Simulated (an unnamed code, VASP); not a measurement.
One calculation of ScTaN, two programs

```
Ta Sc N
1.0
     3.08507    0.00000    0.00000
    -1.54253    2.67175    0.00000
     0.00000    0.00000   10.34014
Ta Sc N
2 2 2
Direct
  0.33333 0.66667 0.24563
  0.66667 0.33333 0.75437
  0.00000 0.00000 0.00000
  0.00000 0.00000 0.50000
  0.33333 0.66667 0.62984
  0.66667 0.33333 0.37016
```

Alike in both runs: functional PBEsol; k mesh 10 × 10 × 3; occupations fermi-dirac, width 0.05 eV; no spin polarisation.

|  | VASP | unnamed code |
| --- | --- | --- |
| version | VASP 6.6.1 | unnamed code |
| potentials or method | VASP PAW PBE potentials, release 64 (Ta_pv, Sc_sv, N) | unnamed-code PAW |
| plane-wave cutoff (eV) | 520 | 420 |
| valence electrons in the cell | 54 | 58 |
| task | single point | band structure |

```tsv
	VASP	unnamed code	unnamed code less VASP
gap on the k mesh at the Fermi level (eV)	none	none	-
pressure (GPa)	-6.2	-6.6	-0.46
traceless stress, the component that is largest in VASP (GPa)	-0.32	-0.34	-0.019
rms of the force components (eV/Å)	0.107	0.116	+0.0089
```

VASP's potentials were made for PBE, not for PBEsol. Atom by atom the forces differ by 0.014 eV/Å (rms over components). A gap of «none» marks a metal or a gap that the smearing closes. VASP's potentials hold 54 valence electrons a cell and the unnamed code's 58, so a difference there can come from the potentials and not from the codes.

Neither program's run includes spin-orbit coupling.

Cost of the runs:

- unnamed code: 12 s of wall time on 2 threads of an Intel Xeon Platinum 8175M (Skylake/Cascade Lake), started by `dft run input.yaml --threads 2 --pin off --max-ram 5632MiB --backend cpu --events-out ev --progress --plain --runs-dir out`.

Each time is that of a single run on a shared host, so it is rough. A time includes anything else that the run computed. The unnamed code was a development build. These times show the scale of the cost.
